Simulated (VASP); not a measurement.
# Zr2MnN2 (I4/mcm) in VASP: single point with PBE

Aim: the single point of Zr2MnN2 with PBE.

All numbers are computed with VASP 6.6.1; they aren't measurements. Logs are shortened: lines on timing, memory, paths and dates and some standing lists are left out, and cuts for length are marked.

## 1. The cell of the first run

Symmetry: I4/mcm, No. 140, tetragonal system. The conventional cell has a = 7.671 Å, b = 7.671 Å, c = 4.502 Å, α = 90.00°, β = 90.00°, γ = 90.00°. Within 3.4 Å of Zr (site symmetry m2m) lie 5 N at 2.24 to 2.25 Å and 7 Zr at 3.09 to 3.30 Å and 4 Mn at 3.12 Å. Mn (site symmetry 422) has 2 Mn at 2.25 Å within 3.0 Å. N (site symmetry m2m) has 5 Zr at 2.24 to 2.25 Å and 7 N at 3.06 to 3.26 Å and 4 Mn at 3.16 Å within 3.3 Å.

## 2. Single point, PBE, collinear spin, ferromagnetic start

Input file INCAR:

```
PREC = Accurate
ENCUT = 600
EDIFF = 1E-6
ISMEAR = 0
SIGMA = 0.2
LREAL = F
LASPH = T
NELM = 200
ALGO = Normal
ISIF = 2
LWAVE = F
LCHARG = F
ISPIN = 2
MAGMOM = 0 0 0 0 2.23 2.23 0 0 0 0
LORBIT = 11
LMAXMIX = 4
GGA = PE
NBANDS = 62
GGA_COMPAT = F
KPAR = 4
```

Input file KPOINTS:

```
Automatic mesh
0
Gamma
  6 6 6
```

Input file POSCAR:

```
Zr2MnN2
1.0
    0.0000000000      0.0000000000      4.5015934734
   -3.8352590633      3.8352590633      2.2507967367
   -3.8352590633     -3.8352590633      2.2507967367
Zr Mn N
4 2 4
Direct
    0.1522895976      0.5000000000      0.1954208048
    0.3477104024      0.8045791952      0.5000000000
    0.8477104024      0.5000000000      0.8045791952
    0.6522895976      0.1954208048      0.5000000000
    0.2500000000      0.0000000000      0.0000000000
    0.7500000000      1.0000000000      0.0000000000
    0.8588773259      0.7822453482      0.5000000000
    0.6411226741      0.5000000000      0.2177546518
    0.3588773259      0.5000000000      0.7822453482
    0.1411226741      0.2177546518      0.5000000000
```

Potentials or basis: VASP PAW PBE potentials, release 64 (Zr_sv, Mn_pv, N).

Run with:

```
cat potpaw_PBE.64/Zr_sv/POTCAR potpaw_PBE.64/Mn_pv/POTCAR potpaw_PBE.64/N/POTCAR > POTCAR
mpirun -np 4 vasp_std > vasp.out
```

OUTCAR:

```text
PREC = Accurate
   ENCUT = 600
   EDIFF = 1E-6
   ISMEAR = 0
   LREAL = F
   LASPH = T
   NELM = 200
   ISIF = 2
   ISPIN = 2
   LORBIT = 11
   GGA = PE

 ion  position               nearest neighbor table
   1  0.152  0.500  0.195-   9 2.24   7 2.25  10 2.25   8 2.25   8 2.25   3 3.09   3 3.09   5 3.12
                             6 3.12   5 3.12   6 3.12   2 3.24   4 3.24   4 3.24   2 3.24   3 3.30
   2  0.348  0.805  0.500-  10 2.24   9 2.25   8 2.25   7 2.25   7 2.25   4 3.09   4 3.09   5 3.12
                             6 3.12   5 3.12   6 3.12   1 3.24   3 3.24   3 3.24   1 3.24   4 3.30
   3  0.848  0.500  0.805-   8 2.24   7 2.25  10 2.25   9 2.25   9 2.25   1 3.09   1 3.09   6 3.12
                             5 3.12   5 3.12   6 3.12   4 3.24   2 3.24   2 3.24   4 3.24   1 3.30
   4  0.652  0.195  0.500-   7 2.24   8 2.25   9 2.25  10 2.25  10 2.25   2 3.09   2 3.09   6 3.12
                             5 3.12   6 3.12   5 3.12   3 3.24   1 3.24   1 3.24   3 3.24   2 3.30
   5  0.250  0.000  0.000-   6 2.25   6 2.25   3 3.12   1 3.12   4 3.12   2 3.12   4 3.12   3 3.12
                             1 3.12   2 3.12
   6  0.750  0.000  0.000-   5 2.25   5 2.25   2 3.12   4 3.12   1 3.12   3 3.12   1 3.12   3 3.12
                             2 3.12   4 3.12
   7  0.859  0.782  0.500-   4 2.24   3 2.25   1 2.25   2 2.25   2 2.25
   8  0.641  0.500  0.218-   3 2.24   2 2.25   4 2.25   1 2.25   1 2.25
   9  0.359  0.500  0.782-   1 2.24   2 2.25   4 2.25   3 2.25   3 2.25
  10  0.141  0.218  0.500-   2 2.24   1 2.25   3 2.25   4 2.25   4 2.25

  LATTYP: Found a body centered tetragonal cell.
 ALAT       =     7.6705181266
 C/A-ratio  =     0.5868695438

  Lattice vectors:

 A1 = (  -3.8352590633,   3.8352590633,  -2.2507967367)
 A2 = (   3.8352590633,  -3.8352590633,  -2.2507967367)
 A3 = (  -3.8352590633,  -3.8352590633,   2.2507967367)

Analysis of symmetry for initial positions (statically):
=====================================================================
 Subroutine PRICEL returns:
 Original cell was already a primitive cell.

 Routine SETGRP: Setting up the symmetry group for a
 body centered tetragonal supercell.

 Subroutine GETGRP returns: Found 16 space group operations
 (whereof  8 operations were pure point group operations)
 out of a pool of 16 trial point group operations.

The static configuration has the point symmetry C_4h.
 The point group associated with its full space group is D_4h.

Analysis of symmetry for dynamics (positions and initial velocities):
=====================================================================
 Subroutine PRICEL returns:
 Original cell was already a primitive cell.

 Routine SETGRP: Setting up the symmetry group for a
 body centered tetragonal supercell.

 Subroutine GETGRP returns: Found 16 space group operations
 (whereof  8 operations were pure point group operations)
 out of a pool of 16 trial point group operations.

The dynamic configuration has the point symmetry C_4h.
 The point group associated with its full space group is D_4h.

Analysis of structural, dynamic, and magnetic symmetry:
=====================================================================
 Subroutine PRICEL returns:
 Original cell was already a primitive cell.

 Routine SETGRP: Setting up the symmetry group for a
 body centered tetragonal supercell.

 Subroutine GETGRP returns: Found 16 space group operations
 (whereof  8 operations were pure point group operations)
 out of a pool of 16 trial point group operations.

The overall configuration has the point symmetry C_4h.
 The point group associated with its full space group is D_4h.

 Subroutine INISYM returns: Found 16 space group operations
 (whereof  8 operations are pure point group operations),
 and found     1 'primitive' translations

----------------------------------------------------------------------------------------

                                     Primitive cell

  volume of cell :     132.4298

  direct lattice vectors                    reciprocal lattice vectors
     0.000000000  0.000000000  4.501593473     0.130369290  0.000000000  0.222143560
    -3.835259063  3.835259063  2.250796737    -0.130369290  0.130369290  0.000000000
    -3.835259063 -3.835259063  2.250796737    -0.130369290 -0.130369290  0.000000000

  length of vectors
     4.501593473  5.872351328  5.872351328     0.257573122  0.184370018  0.184370018

[... 92 lines left out ...]
   LSORBIT =      F    spin-orbit coupling
   LASPH  =      T    aspherical Exc in radial PAW
   ENCUT  =  600.0 eV  44.10 Ry    6.64 a.u.   8.99 11.73 11.73*2*pi/ulx,y,z
   NELM   =    200;   NELMIN=  2; NELMDL= -5     # of ELM steps
   EDIFF  = 0.1E-05   stopping-criterion for ELM
   LREAL  =      F    real-space projection
   EDIFFG = 0.1E-04   stopping-criterion for IOM
   NSW    =      0    number of steps for IOM
   IBRION =     -1    ionic relax: 0-MD 1-quasi-New 2-CG
   NFREE  =      0    steps in history (QN), initial steepest desc. (CG)
   ISIF   =      2    stress and relaxation
   ISYM   =      2    0-nonsym 1-usesym 2-fastsym
   POTIM  = 0.5000    time-step for ionic-motion
   TEBEG  =    0.0;   TEEND  =   0.0 temperature during run
   PSTRESS=    0.0 pullay stress
   NELECT =      94.0000    total number of electrons
   NUPDOWN=      -1.0000    fix difference up-down
   EMIN   =  10.00;   EMAX   =-10.00  energy-range for DOS
   EFERMI =   0.00;   METHOD = LEGACY
   ISMEAR =     0;   SIGMA  =   0.20  broadening in eV -4-tet -1-fermi 0-gaus
   EFERMI_NEDOS =   21; number of points for ismear=-14 and -15
   IALGO  =     38    algorithm
   IMIX   =      4    mixing-type and parameters
     AMIX     =   0.40;   BMIX     =  1.00
     AMIX_MAG =   1.60;   BMIX_MAG =  1.00
  volume/ion in A,a.u.               =      13.24        89.37
  Fermi-wavevector in a.u.,A,eV,Ry     =   1.460345  2.759652 29.015899  2.132608
  Thomas-Fermi vector in A             =   2.576806
   LORBIT       =     11    0 simple, 1 ext, 2 COOP (PROOUT), +10 PAW based schemes
   GGA     = PE    functional components
   LHFCALC =     F    Hartree Fock is set to
   AEXX    =    0.0000 exact exchange contribution
   IVDW    =     0    specifies the selected vdW correction
   LEPSILON=     F    determine dielectric tensor
   LRPA    =     F    only Hartree local field effects (RPA)
 spin polarized calculation
 Gauss-broadening in eV      SIGMA  =   0.20
  energy-cutoff  :      600.00
  volume of cell :      132.43
 maximum number of plane-waves:      4444
   NGX = 17   NGY = 23   NGZ = 23

 number of electron      93.9999980 magnetization       4.7210603

 Free energy of the ion-electron system (eV)
  ---------------------------------------------------
  ext. energy  EPLUGINS =         0.00000000
  ---------------------------------------------------
  free energy    TOTEN  =       -94.11661443 eV

  energy without entropy =      -93.97286257  energy(sigma->0) =      -94.04473850

 E-fermi :   9.7439     XC(G=0): -12.0972

 val. band max:        9.7382308117   @ k =   0.0000   0.3333   0.0000
 cond. band min:       9.7448080278   @ k =   0.5000   0.1667   0.1667
 fundamental gap:      0.0065772161
 Fermi energy:         9.7439348893

 spin component 1

 k-point     1 :       0.0000    0.0000    0.0000
  band No.  band energies     occupation
      1     -39.2385      1.00000
      2     -39.2351      1.00000
      3     -39.1871      1.00000
      4     -39.1871      1.00000
      5     -39.1361      1.00000
      6     -39.0852      1.00000
[... 1477 lines left out ...]
     58      13.2205      0.00000
     59      13.2389      0.00000

 [... further k-points ...]

 spin component 2

 k-point     1 :       0.0000    0.0000    0.0000
  band No.  band energies     occupation
      1     -39.2851      1.00000
      2     -39.1860      1.00000
      3     -39.1377      1.00000
      4     -39.1377      1.00000
      5     -37.4720      1.00000
      6     -36.5986      1.00000
[... 1477 lines left out ...]
     58      13.3917      0.00000
     59      13.5904      0.00000

 [... further k-points ...]

 [bands above 59 left out]

------------------------ aborting loop because EDIFF is reached ----------------------------------------

  FORCE on cell =-STRESS in cart. coord.  units (eV):
  Direction    XX          YY          ZZ          XY          YZ          ZX
  --------------------------------------------------------------------------------------
  -------------------------------------------------------------------------------------
  Total        0.1357328      0.1357328      0.7619146      0.0000000      0.0000000      0.0000000
  in kB        1.6421385      1.6421385      9.2178833      0.0000000      0.0000000      0.0000000
  external PRESSURE =       4.1673868 kB  Pullay stress =       0.0000000 kB

 VOLUME and BASIS-vectors are now :
 -----------------------------------------------------------------------------
  energy-cutoff  :      600.00
  volume of cell :      132.43
      direct lattice vectors                 reciprocal lattice vectors
     0.000000000  0.000000000  4.501593473     0.130369290  0.000000000  0.222143560
    -3.835259063  3.835259063  2.250796737    -0.130369290  0.130369290  0.000000000
    -3.835259063 -3.835259063  2.250796737    -0.130369290 -0.130369290  0.000000000

 POSITION                                       TOTAL-FORCE (eV/Angst)
 -----------------------------------------------------------------------------------
     -2.66712      1.16814      2.25080         0.004614      0.004614     -0.000000
     -5.00340      1.16814      4.50159        -0.004614      0.004614      0.000000
     -5.00340     -1.16814      6.75239        -0.004614     -0.004614      0.000000
     -2.66712     -1.16814      4.50159         0.004614     -0.004614     -0.000000
      0.00000      0.00000      1.12540         0.000000      0.000000      0.000000
      0.00000      0.00000      3.37620         0.000000      0.000000      0.000000
     -4.91774      1.08248      6.75239        -0.026227      0.026227     -0.000000
     -2.75278      1.08248      4.50159         0.026227      0.026227      0.000000
     -4.91774     -1.08248      4.50159        -0.026227     -0.026227     -0.000000
     -2.75278     -1.08248      2.25080         0.026227     -0.026227      0.000000
 -----------------------------------------------------------------------------------
    total drift:                               -0.000000     -0.000000      0.000000

  FREE ENERGIE OF THE ION-ELECTRON SYSTEM (eV)
  ---------------------------------------------------
  free  energy   TOTEN  =       -94.1166144253 eV

  energy  without entropy=      -93.9728625695  energy(sigma->0) =      -94.04473850

 total charge

# of ion       s       p       d       tot
------------------------------------------
    1        2.177   6.026   1.643   9.846
    2        2.177   6.026   1.643   9.846
    3        2.177   6.026   1.643   9.846
    4        2.177   6.026   1.643   9.846
    5        0.397   6.182   5.176  11.756
    6        0.397   6.182   5.176  11.756
    7        1.257   2.432   0.000   3.689
    8        1.257   2.432   0.000   3.689
    9        1.257   2.432   0.000   3.689
   10        1.257   2.432   0.000   3.689
--------------------------------------------------
tot         14.530  46.197  16.925  77.652

 magnetization (x)

# of ion       s       p       d       tot
------------------------------------------
    1       -0.005   0.001  -0.079  -0.083
    2       -0.005   0.001  -0.079  -0.083
    3       -0.005   0.001  -0.079  -0.083
    4       -0.005   0.001  -0.079  -0.083
    5        0.037   0.026   2.189   2.252
    6        0.037   0.026   2.189   2.252
    7        0.003   0.061   0.000   0.064
    8        0.003   0.061   0.000   0.064
    9        0.003   0.061   0.000   0.064
   10        0.003   0.061   0.000   0.064
--------------------------------------------------
tot          0.065   0.300   4.062   4.427
```

Run time: 2 min. Hardware: 4 MPI ranks of Intel Xeon 6975P-C (Granite Rapids), shared host; peak memory 0.63 GiB.

What came out:

```yaml
Free_energy: -94.1166 eV
Pressure: 0.4 GPa
Largest_force: 0.037 eV/Å
Net_moment: 4.72 μB per cell
Site_moments: Zr -0.08; Mn +2.25; N +0.06 μB
Valence_electrons_inside_the_program's_atomic_spheres: Zr 9.85; Mn 11.76; N 3.69
```

Forces in eV/Å, atoms in the order of the input:
```
Zr   0.005  0.005  0.000
Zr  -0.005  0.005  0.000
Zr  -0.005 -0.005  0.000
Zr   0.005 -0.005  0.000
Mn   0.000  0.000  0.000
Mn   0.000  0.000  0.000
N   -0.026  0.026  0.000
N    0.026  0.026  0.000
N   -0.026 -0.026  0.000
N    0.026 -0.026  0.000
```

Levels at points of the mesh, in eV from the Fermi level:
Spin up:
| k point | band 46 | band 47 | band 48 | band 49 | band 50 | band 51 | band 52 | band 53 |
| --- | --- | --- | --- | --- | --- | --- | --- | --- |
| (0.00, 0.00, 0.00) | -1.42 | -1.28 | -0.33 | -0.33 | 0.46 | 0.46 | 1.41 | 1.52 |
| (0.50, 0.00, 0.00) | -1.61 | -1.31 | -1.31 | -0.82 | -0.82 | 1.31 | 1.31 | 2.48 |
| (0.00, 0.50, 0.00) | -1.03 | -0.91 | -0.62 | -0.46 | 0.01 | 0.07 | 0.45 | 0.47 |
| (0.00, 0.50, 0.50) | -1.39 | -1.00 | 0.46 | 0.46 | 0.49 | 0.79 | 0.79 | 0.91 |
Spin down:
| k point | band 43 | band 44 | band 45 | band 46 | band 47 | band 48 |
| --- | --- | --- | --- | --- | --- | --- |
| (0.00, 0.00, 0.00) | -1.37 | -0.41 | -0.41 | -0.08 | 0.42 | 0.54 |
| (0.50, 0.00, 0.00) | -0.07 | -0.07 | 0.16 | 0.16 | 0.39 | 0.39 |
| (0.00, 0.50, 0.00) | -0.99 | -0.77 | -0.55 | 0.03 | 0.20 | 0.43 |
| (0.00, 0.50, 0.50) | -1.11 | -0.70 | -0.65 | 0.54 | 0.82 | 0.82 |

Caveat: the run started ferromagnetic, and an antiferromagnetic order may lie lower in energy. With open d or f shells a metallic result of PBE can be an artefact of self-interaction; +U or a hybrid may open a gap.
